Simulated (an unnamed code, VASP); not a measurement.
# CsCl: VASP beside the unnamed code

Contents of INCAR:

```
SYSTEM = CsCl
  PREC = Accurate
  ENCUT = 500
  EDIFF = 1E-6
  ISMEAR = -1
  SIGMA = 0.03
  LREAL = .False.
  LASPH = .True.
  NELM = 120
  ALGO = Normal
  ISIF = 2
  LWAVE = .False.
  LCHARG = .False.
  GGA = PE
  NBANDS = 15
  GGA_COMPAT = .False.
```

Contents of KPOINTS:

```
regular mesh
0
Gamma
  6 6 6
  0 0 0
```

File POSCAR:

```
CsCl
1.0
    4.1906021792      0.0000000000      0.0000000000
    0.0000000000      4.1906021792      0.0000000000
    0.0000000000      0.0000000000      4.1906021792
Cs Cl
1 1
Direct
    0.0000000000      0.0000000000      0.0000000000
    0.5000000000      0.5000000000      0.5000000000
```

Input for the unnamed code:

```yaml
crystal:
  lattice:
    - [4.1906021792, 0.0, 0.0]
    - [0.0, 4.1906021792, 0.0]
    - [0.0, 0.0, 4.1906021792]
  atoms:
    - { symbol: Cs, position: [0.0, 0.0, 0.0] }
    - { symbol: Cl, position: [0.5, 0.5, 0.5] }
kpoints:
  mp_grid: { grid: [6, 6, 6] }
scf:
  occupations: { method: fermi_dirac, width: 0.03 }
hamiltonian:
  xc: pbe
  pseudopotentials: { kind: all_electron, lapw: { basis_error: 0.001 } }
output:
  forces: true
  stress: true
  eigenvalues: true
```

Change from the starting cell: volume scaled by 1.05.

Alike in both runs: task single point; functional PBE; k mesh 6 × 6 × 6; occupations fermi-dirac, width 0.03 eV; no spin polarisation.

|  | VASP | unnamed code |
| --- | --- | --- |
| version | VASP 6.6.1 | unnamed code |
| potentials or method | VASP PAW PBE potentials, release 64 (Cs_sv, Cl), cutoff 500 eV | all-electron LAPW, scalar-relativistic |

The unnamed code gave:

- gap on the k mesh at the Fermi level (eV): 5.05
- pressure (GPa): 0.2

Problem. What did VASP give for the same quantities?

Solution. gap on the k mesh at the Fermi level (eV): 5.04; pressure (GPa): 0.2.

The unnamed code ran all-electron here, and VASP with PAW potentials.

Spin-orbit coupling is off throughout.
